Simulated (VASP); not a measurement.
A run of VASP 6.6.1 is set up as follows.

File INCAR:

```
SYSTEM = TiAl30
PREC = Accurate
ENCUT = 520
EDIFF = 1E-6
ISMEAR = 0
SIGMA = 0.15
LREAL = Auto
LASPH = .True.
NELM = 60
ALGO = Normal
ISIF = 2
LWAVE = .False.
LCHARG = .False.
GGA = PE
NBANDS = 72
```

File KPOINTS:

```
regular mesh
0
Gamma
  3 3 3
  0 0 0
```

POSCAR

```
TiAl30
1.0
    8.1000000000      0.0000000000      0.0000000000
    0.0000000000      8.1000000000      0.0000000000
    0.0000000000      0.0000000000      8.1000000000
Ti Al
1 30
Direct
    0.5902755556     -0.0873059259     -0.0000385185
    0.7467402469      0.2416201235     -0.0000114815
    0.7562508642      0.0038611111      0.2722866667
   -0.0164533333     -0.0047634568     -0.0000217284
    0.2471222222      0.2518308642     -0.0000039506
    0.5048429630      0.5161948148     -0.0000203704
    0.2558830864      0.0000155556      0.2402296296
    0.4993111111      0.2427356790      0.2395629630
    0.7501919753      0.5033469136      0.2432365432
    0.4931818519      0.0060998765      0.4999762963
    0.7471996296      0.2595028395      0.4998646914
    0.7565037037      0.0040850617      0.7272849383
   -0.0000062963      0.4992562963     -0.0000237037
    0.2590795062      0.7537538272     -0.0000054321
    0.0019417284      0.2523645679      0.2513834568
    0.2478402469      0.4981498765      0.2500471605
    0.4967409877      0.7443793827      0.2708201235
    0.0080455556      0.0011604938      0.4998808642
    0.2507486420      0.2497087654      0.5000602469
    0.4976507407      0.4929982716      0.4998896296
    0.7551706173      0.7441795062      0.4999722222
    0.2558895062     -0.0000537037      0.7596786420
    0.4993781481      0.2427234568      0.7603509877
    0.7501543210      0.5032893827      0.7566412346
   -0.0044830864      0.7489416049      0.2427271605
    0.0005634568      0.4998861728      0.5000503704
    0.2415062963      0.7515749383      0.4999032099
    0.0019380247      0.2523251852      0.7486153086
    0.2478522222      0.4981519753      0.7499427160
    0.4965335802      0.7441167901      0.7287916049
   -0.0044909877      0.7489979012      0.7571914815
```

Potentials or basis: VASP PAW PBE potentials, release 64 (Ti_sv, Al).

Command:

```bash
$ cat potpaw_PBE.64/Ti_sv/POTCAR potpaw_PBE.64/Al/POTCAR > POTCAR
$ mpirun -np 1 vasp_std > vasp.out
```

(1) Predict the pressure.

(2) Estimate the largest force.

(3) What does it give for the band gap on the k mesh?

## Answers

(1) -1.2 GPa.

(2) 0.703 eV/Å.

(3) zero (bands 51 and 52 overlap by 0.18 eV).

Cost: the PBE single point behind this (31 atoms in its input) took 18 min on one MPI rank of Intel Xeon 8481C. The host was shared with other jobs.
